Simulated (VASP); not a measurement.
# Cs2AgSbAu6 (Fm-3m) in VASP: single point with PBE

Aim: the single point of Cs2AgSbAu6 with PBE.

Everything below comes from runs of VASP 6.6.1. Logs are shortened: lines on timing, memory, paths and dates and some standing lists are left out, and cuts for length are marked.

## Step 1: The cell of the first run

The structure is cubic, space group Fm-3m (No. 225). The conventional cell has a = 10.028 Å, b = 10.028 Å, c = 10.028 Å, α = 90.00°, β = 90.00°, γ = 90.00°. Cs (site symmetry -43m) has 12 Au at 3.55 Å and 4 Sb at 4.34 Å and 4 Ag at 4.34 Å within 4.7 Å. Within 3.3 Å of Sb (site symmetry m-3m) lie 6 Au at 2.47 Å. Within 3.4 Å of Ag (site symmetry m-3m) lie 6 Au at 2.54 Å. Within 3.3 Å of Au (site symmetry 4mm) lie 1 Sb at 2.47 Å and 1 Ag at 2.54 Å.

## Step 2: Single point, PBE

Contents of POSCAR:

```
Cs2AgSbAu6
1.0
    0.0000000000      5.0137810000      5.0137810000
    5.0137810000      0.0000000000      5.0137810000
    5.0137810000      5.0137810000      0.0000000000
Cs Sb Ag Au
2 1 1 6
Direct
    0.2500000000      0.2500000000      0.2500000000
    0.7500000000      0.7500000000      0.7500000000
    0.0000000000      0.0000000000      0.0000000000
    0.5000000000      0.5000000000      0.5000000000
    0.7537300000      0.2462700000      0.2462700000
    0.2462700000      0.7537300000      0.2462700000
    0.2462700000      0.7537300000      0.7537300000
    0.7537300000      0.2462700000      0.7537300000
    0.2462700000      0.2462700000      0.7537300000
    0.7537300000      0.7537300000      0.2462700000
```

Contents of INCAR.step1:

```
SYSTEM = Cs2AgSbAu6
ALGO     = Normal         ! electronic algorithm
EDIFF    = 1E-6           ! SCF threshold, eV
ENCUT    = 520            ! plane-wave cutoff, eV
GGA      = PE             ! functional
ISIF     = 2              ! what is computed and relaxed
ISMEAR   = -1             ! smearing method
LASPH    = .TRUE.         ! aspherical terms in the spheres
LCHARG   = .TRUE.         ! write CHGCAR
LMAXMIX  = 4              ! l up to which the mixer works
LREAL    = .FALSE.        ! projectors in reciprocal space
LWAVE    = .FALSE.        ! write WAVECAR
NBANDS   = 61             ! bands
NELM     = 80             ! most SCF steps
PREC     = Accurate       ! precision mode
SIGMA    = 0.1424         ! smearing width, eV
```

Contents of KPOINTS.step1:

```
k-points
0
G
  6 6 6
  0 0 0
```

Contents of INCAR.step2:

```
SYSTEM = Cs2AgSbAu6
ALGO     = Normal         ! electronic algorithm
EDIFF    = 1E-6           ! SCF threshold, eV
ENCUT    = 520            ! plane-wave cutoff, eV
GGA      = PE             ! functional
ICHARG   = 11             ! starting density
ISIF     = 2              ! what is computed and relaxed
ISMEAR   = -5             ! smearing method
LASPH    = .TRUE.         ! aspherical terms in the spheres
LCHARG   = .FALSE.        ! write CHGCAR
LMAXMIX  = 4              ! l up to which the mixer works
LORBIT   = 11             ! projections on sites
LREAL    = .FALSE.        ! projectors in reciprocal space
LWAVE    = .FALSE.        ! write WAVECAR
NEDOS    = 2001           ! points of the DOS
NELM     = 80             ! most SCF steps
PREC     = Accurate       ! precision mode
SIGMA    = 0.1424         ! smearing width, eV
```

Contents of KPOINTS.step2:

```
k-points
0
G
  9 9 9
  0 0 0
```

Potentials or basis: VASP PAW PBE potentials, release 64 (Cs_sv, Sb, Ag, Au).

Started as:

```console
$ cat potpaw_PBE.64/Cs_sv/POTCAR potpaw_PBE.64/Sb/POTCAR potpaw_PBE.64/Ag/POTCAR potpaw_PBE.64/Au/POTCAR > POTCAR
$ cp INCAR.step1 INCAR
$ cp KPOINTS.step1 KPOINTS
$ mpirun -np 1 vasp_std > vasp.out
$ cp INCAR.step2 INCAR
$ cp KPOINTS.step2 KPOINTS
$ mpirun -np 1 vasp_std > vasp.out
```

OUTCAR:

```text
SYSTEM = Cs2AgSbAu6
   EDIFF = 1E-6
   ENCUT = 520
   GGA = PE
   ICHARG = 11
   ISIF = 2
   ISMEAR = -5
   LASPH = .TRUE.
   LORBIT = 11
   LREAL = .FALSE.
   NELM = 80
   PREC = Accurate

 ion  position               nearest neighbor table
   1  0.250  0.250  0.250-
   2  0.750  0.750  0.750-
   3  0.000  0.000  0.000-   5 2.47   6 2.47   7 2.47   8 2.47   9 2.47  10 2.47
   4  0.500  0.500  0.500-   5 2.54   6 2.54   7 2.54   8 2.54   9 2.54  10 2.54
   5  0.754  0.246  0.246-   3 2.47   4 2.54   6 3.49   8 3.49   9 3.49  10 3.49  10 3.60   8 3.60
                             6 3.60   9 3.60
   6  0.246  0.754  0.246-   3 2.47   4 2.54   5 3.49   7 3.49   9 3.49  10 3.49  10 3.60   5 3.60
                             7 3.60   9 3.60
   7  0.246  0.754  0.754-   3 2.47   4 2.54   6 3.49   8 3.49   9 3.49  10 3.49  10 3.60   8 3.60
                             6 3.60   9 3.60
   8  0.754  0.246  0.754-   3 2.47   4 2.54   5 3.49   7 3.49   9 3.49  10 3.49  10 3.60   5 3.60
                             7 3.60   9 3.60
   9  0.246  0.246  0.754-   3 2.47   4 2.54   5 3.49   6 3.49   7 3.49   8 3.49   7 3.60   6 3.60
                             8 3.60   5 3.60
  10  0.754  0.754  0.246-   3 2.47   4 2.54   5 3.49   6 3.49   7 3.49   8 3.49   8 3.60   5 3.60
                             7 3.60   6 3.60

  LATTYP: Found a face centered cubic cell.
 ALAT       =    10.0275620000

  Lattice vectors:

 A1 = (   0.0000000000,   5.0137810000,   5.0137810000)
 A2 = (   5.0137810000,   0.0000000000,   5.0137810000)
 A3 = (   5.0137810000,   5.0137810000,   0.0000000000)

Analysis of symmetry for initial positions (statically):
=====================================================================
 Subroutine PRICEL returns:
 Original cell was already a primitive cell.

 Routine SETGRP: Setting up the symmetry group for a
 face centered cubic supercell.

 Subroutine GETGRP returns: Found 48 space group operations
 (whereof 48 operations were pure point group operations)
 out of a pool of 48 trial point group operations.

The static configuration has the point symmetry O_h .

Analysis of symmetry for dynamics (positions and initial velocities):
=====================================================================
 Subroutine PRICEL returns:
 Original cell was already a primitive cell.

 Routine SETGRP: Setting up the symmetry group for a
 face centered cubic supercell.

 Subroutine GETGRP returns: Found 48 space group operations
 (whereof 48 operations were pure point group operations)
 out of a pool of 48 trial point group operations.

The dynamic configuration has the point symmetry O_h .

 Subroutine INISYM returns: Found 48 space group operations
 (whereof 48 operations are pure point group operations),
 and found     1 'primitive' translations

----------------------------------------------------------------------------------------

                                     Primitive cell

  volume of cell :     252.0729

  direct lattice vectors                    reciprocal lattice vectors
     0.000000000  5.013781000  5.013781000    -0.099725138  0.099725138  0.099725138
     5.013781000  0.000000000  5.013781000     0.099725138 -0.099725138  0.099725138
     5.013781000  5.013781000  0.000000000     0.099725138  0.099725138 -0.099725138

  length of vectors
     7.090557089  7.090557089  7.090557089     0.172729005  0.172729005  0.172729005

  position of ions in fractional coordinates (direct lattice)
     0.250000000  0.250000000  0.250000000
     0.750000000  0.750000000  0.750000000
     0.000000000  0.000000000  0.000000000
     0.500000000  0.500000000  0.500000000
     0.753730000  0.246270000  0.246270000
     0.246270000  0.753730000  0.246270000
     0.246270000  0.753730000  0.753730000
     0.753730000  0.246270000  0.753730000
     0.246270000  0.246270000  0.753730000
     0.753730000  0.753730000  0.246270000

  ion indices of the primitive-cell ions
   primitive index   ion index
                 1           1
                 2           2
                 3           3
                 4           4
                 5           5
                 6           6
                 7           7
                 8           8
                 9           9
                10          10

----------------------------------------------------------------------------------------

 KPOINTS: k-points

Automatic generation of k-mesh.
 Grid dimensions read from file:
 generate k-points for:    9    9    9

 Generating k-lattice:

  Cartesian coordinates                     Fractional coordinates (reciprocal lattice)
    -0.011080571  0.011080571  0.011080571     0.111111111  0.000000000  0.000000000
     0.011080571 -0.011080571  0.011080571     0.000000000  0.111111111  0.000000000
     0.011080571  0.011080571 -0.011080571     0.000000000  0.000000000  0.111111111

  Length of vectors
     0.019192112  0.019192112  0.019192112

  Shift w.r.t. Gamma in fractional coordinates (k-lattice)
     0.000000000  0.000000000  0.000000000

 TETIRR: Found    115 inequivalent tetrahedra from     4374

 Subroutine IBZKPT returns following result:
 ===========================================

 Found     35 irreducible k-points:

 Following reciprocal coordinates:
            Coordinates               Weight
  0.000000  0.000000  0.000000      1.000000
  0.111111  0.000000  0.000000      8.000000
  0.222222  0.000000  0.000000      8.000000
  0.333333  0.000000  0.000000      8.000000
  0.444444  0.000000  0.000000      8.000000
  0.111111  0.111111  0.000000      6.000000
[... 16 lines left out ...]
 -0.333333  0.333333  0.000000     12.000000
  0.444444  0.444444  0.000000      6.000000
 [... further k-points ...]
   k-points           NKPTS =     35   k-points in BZ     NKDIM =     35   number of bands    NBANDS=     60
   number of dos      NEDOS =   2001   number of ions     NIONS =     10
   total plane-waves  NPLWV = 157464
   dimension x,y,z NGX =    54 NGY =   54 NGZ =   54
   dimension x,y,z NGXF=   108 NGYF=  108 NGZF=  108
   ions per type =               2   1   1   6
   NGX,Y,Z   is equivalent  to a cutoff of  12.66, 12.66, 12.66 a.u.
   NGXF,Y,Z  is equivalent  to a cutoff of  25.32, 25.32, 25.32 a.u.
 SYSTEM =  Cs2AgSbAu6
   PREC   = accura    normal or accurate (medium, high low for compatibility)
   ISTART =      0    job   : 0-new  1-cont  2-samecut
   ICHARG =     11    charge: 1-file 2-atom 10-const
   ISPIN  =      1    spin polarized calculation?
   LNONCOLLINEAR =      F non collinear calculations
   LSORBIT =      F    spin-orbit coupling
   LASPH  =      T    aspherical Exc in radial PAW
   ENCUT  =  520.0 eV  38.22 Ry    6.18 a.u.  13.18 13.18 13.18*2*pi/ulx,y,z
   NELM   =     80;   NELMIN=  2; NELMDL=  0     # of ELM steps
   EDIFF  = 0.1E-05   stopping-criterion for ELM
   LREAL  =      F    real-space projection
   EDIFFG = 0.1E-04   stopping-criterion for IOM
   NSW    =      0    number of steps for IOM
   IBRION =     -1    ionic relax: 0-MD 1-quasi-New 2-CG
   NFREE  =      0    steps in history (QN), initial steepest desc. (CG)
   ISIF   =      2    stress and relaxation
   ISYM   =      2    0-nonsym 1-usesym 2-fastsym
   POTIM  = 0.5000    time-step for ionic-motion
   TEBEG  =    0.0;   TEEND  =   0.0 temperature during run
   PSTRESS=    0.0 pullay stress
   NELECT =     100.0000    total number of electrons
   NUPDOWN=      -1.0000    fix difference up-down
   EMIN   =  10.00;   EMAX   =-10.00  energy-range for DOS
   EFERMI =   0.00;   METHOD = LEGACY
   ISMEAR =    -5;   SIGMA  =   0.14  broadening in eV -4-tet -1-fermi 0-gaus
   EFERMI_NEDOS =   21; number of points for ismear=-14 and -15
   IALGO  =     38    algorithm
   IMIX   =      4    mixing-type and parameters
     AMIX     =   0.40;   BMIX     =  1.00
     AMIX_MAG =   1.60;   BMIX_MAG =  1.00
  volume/ion in A,a.u.               =      25.21       170.11
  Fermi-wavevector in a.u.,A,eV,Ry     =   1.202909  2.273169 19.687498  1.446990
  Thomas-Fermi vector in A             =   2.338677
   LORBIT       =     11    0 simple, 1 ext, 2 COOP (PROOUT), +10 PAW based schemes
   GGA     = PE    functional components
   LHFCALC =     F    Hartree Fock is set to
   AEXX    =    0.0000 exact exchange contribution
   IVDW    =     0    specifies the selected vdW correction
   LEPSILON=     F    determine dielectric tensor
   LRPA    =     F    only Hartree local field effects (RPA)
 non-spin polarized calculation
 Fermi weights with tetrahedron method with Bloechl corrections
  energy-cutoff  :      520.00
  volume of cell :      252.07
 maximum number of plane-waves:      6855
 NGX is ok and might be reduce to    54

 number of electron     100.0000005 magnetization

 Free energy of the ion-electron system (eV)
  ---------------------------------------------------
  ext. energy  EPLUGINS =         0.00000000
  ---------------------------------------------------
  free energy    TOTEN  =       -26.07747975 eV

  energy without entropy =      -26.07747975  energy(sigma->0) =      -26.07747975

 E-fermi :   5.4792     XC(G=0): -10.3356

 val. band max:        5.6637161101   @ k =   0.2222   0.2222   0.0000
 cond. band min:       5.3871644912   @ k =   0.4444   0.2222   0.0000
 fundamental gap:     -0.2765516189
 Fermi energy:         5.4792027466

 k-point     1 :       0.0000    0.0000    0.0000
  band No.  band energies     occupation
      1     -15.7230      2.00000
      2     -15.6933      2.00000
      3      -6.2084      2.00000
      4      -2.8629      2.00000
      5      -2.8629      2.00000
      6      -2.8629      2.00000
[... 52 lines left out ...]
     59      11.5762      0.00000
     60      11.5762      0.00000

 k-point     2 :       0.1111    0.0000    0.0000
  band No.  band energies     occupation
      1     -15.7217      2.00000
      2     -15.6938      2.00000
      3      -6.2025      2.00000
      4      -2.8900      2.00000
      5      -2.8668      2.00000
      6      -2.8668      2.00000
[... 1383 lines left out ...]
      4      -3.0931      2.00000
      5      -3.0799      2.00000
      6      -3.0799      2.00000
[... 52 lines left out ...]
     59      10.3617      0.00000
     60      10.3617      0.00000

 [... further k-points ...]

------------------------ aborting loop because EDIFF is reached ----------------------------------------

  FORCE on cell =-STRESS in cart. coord.  units (eV):
  Direction    XX          YY          ZZ          XY          YZ          ZX
  --------------------------------------------------------------------------------------
  -------------------------------------------------------------------------------------
  Total       21.3926992     21.3926992     21.3926992     -0.0000000      0.0000000      0.0000000
  in kB      135.9721893    135.9721893    135.9721893     -0.0000000      0.0000000      0.0000000
  external PRESSURE =     135.9721893 kB  Pullay stress =       0.0000000 kB

 VOLUME and BASIS-vectors are now :
 -----------------------------------------------------------------------------
  energy-cutoff  :      520.00
  volume of cell :      252.07
      direct lattice vectors                 reciprocal lattice vectors
     0.000000000  5.013781000  5.013781000    -0.099725138  0.099725138  0.099725138
     5.013781000  0.000000000  5.013781000     0.099725138 -0.099725138  0.099725138
     5.013781000  5.013781000  0.000000000     0.099725138  0.099725138 -0.099725138

 POSITION                                       TOTAL-FORCE (eV/Angst)
 -----------------------------------------------------------------------------------
      2.50689      2.50689      2.50689        -0.000000      0.000000     -0.000000
      7.52067      7.52067      7.52067         0.000000      0.000000      0.000000
      0.00000      0.00000      0.00000        -0.000000      0.000000      0.000000
      5.01378      5.01378      5.01378        -0.000000      0.000000      0.000000
      2.46949      5.01378      5.01378         1.268445      0.000000      0.000000
      5.01378      2.46949      5.01378        -0.000000      1.268445      0.000000
      7.55807      5.01378      5.01378        -1.268445      0.000000      0.000000
      5.01378      7.55807      5.01378        -0.000000     -1.268445      0.000000
      5.01378      5.01378      2.46949        -0.000000      0.000000      1.268445
      5.01378      5.01378      7.55807        -0.000000      0.000000     -1.268445
 -----------------------------------------------------------------------------------
    total drift:                                0.000000      0.000000     -0.000000

  FREE ENERGIE OF THE ION-ELECTRON SYSTEM (eV)
  ---------------------------------------------------
  free  energy   TOTEN  =       -26.0774797490 eV

  energy  without entropy=      -26.0774797490  energy(sigma->0) =      -26.07747975

 total charge

# of ion       s       p       d       tot
------------------------------------------
    1        1.845   4.679   0.068   6.591
    2        1.845   4.679   0.068   6.591
    3        1.092   1.402   0.147   2.641
    4        0.546   0.487   9.106  10.138
    5        0.747   0.210   8.813   9.769
    6        0.747   0.210   8.813   9.769
    7        0.747   0.210   8.813   9.769
    8        0.747   0.210   8.813   9.769
    9        0.747   0.210   8.813   9.769
   10        0.747   0.210   8.813   9.769
--------------------------------------------------
tot          9.807  12.504  62.264  84.575
```

It took 17 min on 1 thread of Intel Xeon 8481C, shared host; peak memory 0.7 GiB.

What came out:

- Valence electrons inside the program's atomic spheres: Cs 6.59; Sb 2.64; Ag 10.14; Au 9.77

Caveat: spin-orbit coupling is left out, which moves the levels of the heavy elements.
